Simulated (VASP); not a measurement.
# I: single point with PBE

The system is I.

```
I
1.0
    -1.61746    1.61746    4.26481
     1.61746   -1.61746    4.26481
     1.61746    1.61746   -4.26481
I
1
Direct
  0.00000 0.00000 0.00000
```

```json
{
  "Program": "VASP 6.6.1",
  "Task": "single point",
  "Functional": "PBE",
  "Potentials or basis": "VASP PAW PBE potentials, release 64 (I)",
  "Cutoff": "520 eV",
  "k mesh": "7 × 7 × 7",
  "Occupations": "fermi-dirac, width 0.04 eV",
  "Spin": "no spin polarisation"
}
```

The pressure is 0.2 GPa. The band gap on the k mesh is zero (an odd number of electrons rules out a gap without spin polarisation).

Levels at points of the mesh, in eV from the Fermi level:
| k point | band 1 | band 2 | band 3 | band 4 | band 5 | band 6 | band 7 |
| --- | --- | --- | --- | --- | --- | --- | --- |
| (0.00, 0.00, 0.00) | -13.56 | -2.12 | 1.01 | 1.01 | 4.40 | 7.51 | 8.16 |

Wall time 15 s on 1 thread of Intel(R) Xeon(R) 6975P-C (Granite Rapids), with other jobs on the host, peak memory 0.2 GiB.

Caveat: spin-orbit coupling is left out, which moves the levels of the heavy elements; an odd number of electrons without spin polarisation forces a metal; a magnetic or distorted state may lie lower.
